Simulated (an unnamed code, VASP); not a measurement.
# Two plane-wave programs on HfRu5

```
Hf Ru
1.0
     0.00000    3.59655    3.59655
     3.59655    0.00000    3.59655
     3.59655    3.59655    0.00000
Hf Ru
1 5
Direct
  0.00000 0.00000 0.00000
  0.62474 0.62474 0.62474
  0.62474 0.62474 0.12577
  0.62474 0.12577 0.62474
  0.12577 0.62474 0.62474
  0.25000 0.25000 0.25000
```

Alike in both runs: functional PBE; k mesh 4 × 4 × 4; occupations gaussian, width 0.1 eV; no spin polarisation.

The unnamed code relaxed the structure, and its values are those at the end. VASP's run is a single point on that final structure, the one shown.

|  | VASP | unnamed code |
| --- | --- | --- |
| version | VASP 6.6.1 | unnamed code |
| potentials or method | VASP PAW PBE potentials, release 64 (Hf_pv, Ru_pv) | scalar-relativistic, plane waves, PAW |
| plane-wave cutoff (eV) | 520 | 420 |
| valence electrons in the cell | 80 | 106 |

|  | VASP | unnamed code | unnamed code less VASP |
| --- | --- | --- | --- |
| gap on the k mesh at the Fermi level (eV) | none | none | - |
| pressure (GPa) | -0.4 | 0.0 | +0.40 |
| rms of the force components (eV/Å) | 0.005 | 0.001 | -0.0040 |

A gap of «none» marks a metal or a gap that the smearing closes. With one functional, cell and mesh, what is left measures potentials, basis and numerics. VASP's potentials hold 80 valence electrons a cell and the unnamed code's 106, so a difference there can come from the potentials and not from the codes.

The k mesh is coarse, so the values compare programs but aren't converged. Neither program's run includes spin-orbit coupling.

Run times:

|  | unnamed code | VASP |
| --- | --- | --- |
| wall time | 8.4 s | not given |
| run on | 1 thread | 1 core |
| processor | AMD EPYC 9R45 (Zen 5) | Intel Xeon 8259CL |
| launch command | `dft run input.yaml --threads 1 --pin off --max-ram 2560MiB --backend cpu --events-out ev --progress --plain --runs-dir out` | `mpirun -np 1 vasp_std > vasp.out` |

Each time is that of a single run on a host shared with other jobs, which can slow it. The unnamed code's time covers its whole relaxation, of 6 steps. The unnamed code was a development build. These times show the scale of the cost.
